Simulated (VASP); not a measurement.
A run of VASP 6.6.1 is set up as follows.

File INCAR:

```
PREC     = Accurate       # precision mode
ENCUT    = 520            # plane-wave cutoff, eV
EDIFF    = 1E-6           # SCF threshold, eV
ISMEAR   = -1             # smearing method
SIGMA    = 0.05           # smearing width, eV
LREAL    = Auto         
LASPH    = True           # aspherical terms in the spheres
NELM     = 120            # most SCF steps
ALGO     = Normal         # electronic algorithm
ISIF     = 2              # what is computed and relaxed
LWAVE    = False          # write WAVECAR
LCHARG   = True           # write CHGCAR
GGA      = PS             # functional
LELF     = True           # ELF
LVHAR    = True         
ISYM     = 0            
NBANDS   = 205            # bands
GGA_COMPAT= False
```

Contents of KPOINTS:

```
Automatic mesh
0
Gamma
  1 1 1
  0.25 0.25 0.25
```

Contents of POSCAR:

```
Al16Zn8O33
1.0
    8.0908070000      0.0000000000      0.0000000000
    0.0000000000      8.0908070000      0.0000000000
    0.0000000000      0.0000000000      8.0908070000
Zn Al O
8 16 33
Direct
    0.8725500000      0.3750230000      0.3742150000
    0.3459610000      0.8940800000      0.3425160000
    0.3777760000      0.3750650000      0.8689580000
    0.1214170000      0.1240770000      0.1177950000
    0.8794450000      0.8793590000      0.8758400000
    0.6255100000      0.6219550000      0.1316680000
    0.6266720000      0.1193740000      0.6231310000
    0.1348630000      0.6218000000      0.6219560000
    0.5011890000      0.0009040000      0.0013400000
    0.7493190000      0.2497750000      0.9969210000
    0.7539340000      0.0002190000      0.2502280000
    0.9976510000      0.4984060000      0.9941540000
    0.2475620000      0.7458430000      0.9945310000
    0.0049170000      0.0010490000      0.4975670000
    0.4961680000      0.4860810000      0.4923170000
    0.2479120000      0.2461190000      0.4961790000
    0.2466340000      0.4921820000      0.2430970000
    0.4996440000      0.2459570000      0.2442510000
    0.7664800000      0.7541230000      0.5051410000
    0.2537870000      0.0002030000      0.7503240000
    0.7505850000      0.5002270000      0.7471220000
    0.9981060000      0.7458810000      0.2440250000
    0.0004670000      0.2497860000      0.7457950000
    0.5084670000      0.7539160000      0.7629760000
    0.5164690000      0.0140140000      0.2335160000
    0.7367560000      0.2349980000      0.2338980000
    0.5144680000      0.2355910000      0.0098180000
    0.7382130000      0.0139660000      0.0143540000
    0.0105060000      0.5093410000      0.2306390000
    0.2273320000      0.7288610000      0.2238150000
    0.0114880000      0.7322760000      0.0079100000
    0.2341520000      0.5093350000      0.0069190000
    0.0179380000      0.0140070000      0.7346570000
    0.2375060000      0.2349930000      0.7332230000
    0.0135160000      0.2357450000      0.5109780000
    0.2371320000      0.0140270000      0.5129480000
    0.2626470000      0.2552800000      0.2592300000
    0.4823170000      0.4725780000      0.2528860000
    0.4864840000      0.2566920000      0.4828200000
    0.2568360000      0.4729220000      0.4788980000
    0.5126210000      0.5209300000      0.7266650000
    0.7465280000      0.7332520000      0.7430990000
    0.5470120000      0.8072950000      0.5436310000
    0.7304830000      0.5208920000      0.5092080000
    0.7652730000      0.7642590000      0.2667770000
    0.9899950000      0.9825660000      0.2598960000
    0.9946670000      0.7623300000      0.4837940000
    0.7776040000      0.9925960000      0.4852090000
    0.7630590000      0.2648060000      0.7595640000
    0.9867170000      0.4848120000      0.7579990000
    0.9844340000      0.2628550000      0.9808900000
    0.7614470000      0.4848000000      0.9832590000
    0.2702650000      0.7641630000      0.7615130000
    0.4888130000      0.9923570000      0.7739610000
    0.4872890000      0.7622420000      0.9911490000
    0.2634600000      0.9825060000      0.9863540000
    0.4495080000      0.7014260000      0.4427690000
```

Potentials or basis: VASP PAW PBE potentials, release 64 (Zn, Al, O).

Command:

```console
$ cat potpaw_PBE.64/Zn/POTCAR potpaw_PBE.64/Al/POTCAR potpaw_PBE.64/O/POTCAR > POTCAR
$ mpirun -np 1 vasp_std > vasp.out
```

**Question.** Predict the band gap on the k mesh.

**Answer.** 4.36 eV.

**Question.** Estimate the pressure.

**Answer.** 4.1 GPa.

**Question.** Estimate the largest force.

**Answer.** 0.307 eV/Å.

Forces in eV/Å, atoms in the order of the input:
```
Zn   0.003  0.013  0.025
Zn   0.009  0.023  0.005
Zn   0.025  0.012  0.006
Zn  -0.011 -0.011 -0.011
Zn   0.001  0.016  0.005
Zn  -0.011 -0.005 -0.004
Zn  -0.015 -0.027 -0.012
Zn  -0.003 -0.002 -0.008
Al   0.009 -0.012  0.005
Al  -0.005 -0.007 -0.006
Al  -0.014 -0.001  0.006
Al  -0.001 -0.003  0.005
Al   0.026  0.003 -0.006
Al   0.004 -0.020  0.008
Al   0.011  0.022  0.008
Al   0.020 -0.010  0.009
Al   0.019  0.018  0.013
Al   0.008 -0.012  0.018
Al  -0.020 -0.004 -0.009
Al   0.011 -0.004 -0.011
Al  -0.011 -0.002 -0.020
Al  -0.008  0.003  0.029
Al  -0.001 -0.007 -0.002
Al   0.001 -0.003 -0.016
O    0.040  0.036 -0.047
O   -0.022 -0.024 -0.022
O    0.012 -0.035  0.019
O   -0.042  0.029  0.035
O    0.022  0.022 -0.053
O   -0.041 -0.044 -0.036
O    0.033 -0.045  0.039
O   -0.049  0.022  0.028
O    0.030  0.032 -0.052
O   -0.025 -0.023 -0.021
O    0.018 -0.036  0.009
O   -0.047  0.030  0.036
O    0.013  0.017  0.018
O   -0.022 -0.017  0.032
O   -0.035  0.041 -0.031
O    0.029 -0.017 -0.024
O    0.015  0.022 -0.044
O   -0.010 -0.013 -0.011
O    0.165  0.137  0.166
O   -0.046  0.022  0.018
O    0.026  0.017  0.016
O   -0.016 -0.028  0.040
O   -0.013  0.049 -0.036
O    0.040 -0.015 -0.017
O    0.028  0.032  0.026
O   -0.018 -0.022  0.044
O   -0.026  0.053 -0.023
O    0.047 -0.026 -0.021
O    0.016  0.012  0.020
O   -0.021 -0.008  0.042
O   -0.037  0.043 -0.015
O    0.044 -0.027 -0.023
O   -0.155 -0.218 -0.149
```

Caveat: the PAW data sets were made with another functional, which shifts forces and pressure a little.

The PBEsol single point behind this (57 atoms in its input) took 30 min on one MPI rank of virtual AMD Turin. The host was shared with other jobs, which can slow a run.
